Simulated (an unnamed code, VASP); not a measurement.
# Two plane-wave programs on Ca3B

```
Ca B
1.0
     6.43063    0.00000    0.00000
    -3.21532    5.56909    0.00000
     0.00000    0.00000    5.16157
Ca B
6 2
Direct
  0.83300 0.66600 0.25000
  0.16700 0.83300 0.75000
  0.33400 0.16700 0.25000
  0.16700 0.33400 0.75000
  0.83300 0.16700 0.25000
  0.66600 0.83300 0.75000
  0.33333 0.66667 0.25000
  0.66667 0.33333 0.75000
```

Alike in both runs: task relaxation of cell and atoms; functional PBE; k mesh 3 × 3 × 4; occupations gaussian, width 0.1 eV; no spin polarisation.

```csv
,VASP,unnamed code
version,VASP 6.6.1,unnamed code
potentials or method,"VASP PAW PBE potentials, release 64 (Ca_sv, B)","scalar-relativistic, plane waves, PAW"
plane-wave cutoff (eV),600,420
valence electrons in the cell,66,66
```

```tsv
	VASP	unnamed code	unnamed code less VASP
gap on the k mesh at the Fermi level, each at its own relaxed structure (eV)	none	none	-
relaxed volume (Å³/atom)	33.95	33.56	-0.393
relaxed length of the cell vector where the two differ most in proportion (Å)	9.175	9.125	-0.0510
```

A gap of «none» marks a metal or a gap that the smearing closes.

The k mesh is coarse, so the values compare programs but aren't converged. Noted on VASP's run: the volume moved by over 15 %.

Time and hardware:

|  | VASP | unnamed code |
| --- | --- | --- |
| wall time | not given | 68 s |
| run on | 1 core | 1 thread |
| processor | Intel Xeon 6975P-C (Granite Rapids) | Arm Neoverse V2 |
| launch command | `mpirun -np 1 vasp_std > vasp.out` | `dft run input.yaml --threads 1 --pin off --max-ram 2560MiB --backend cpu --events-out ev --progress --plain --runs-dir out` |

Each run was timed once on a host shared with other jobs, which can slow it. The unnamed code's time covers its whole relaxation, of 16 steps. The unnamed code was a development build.
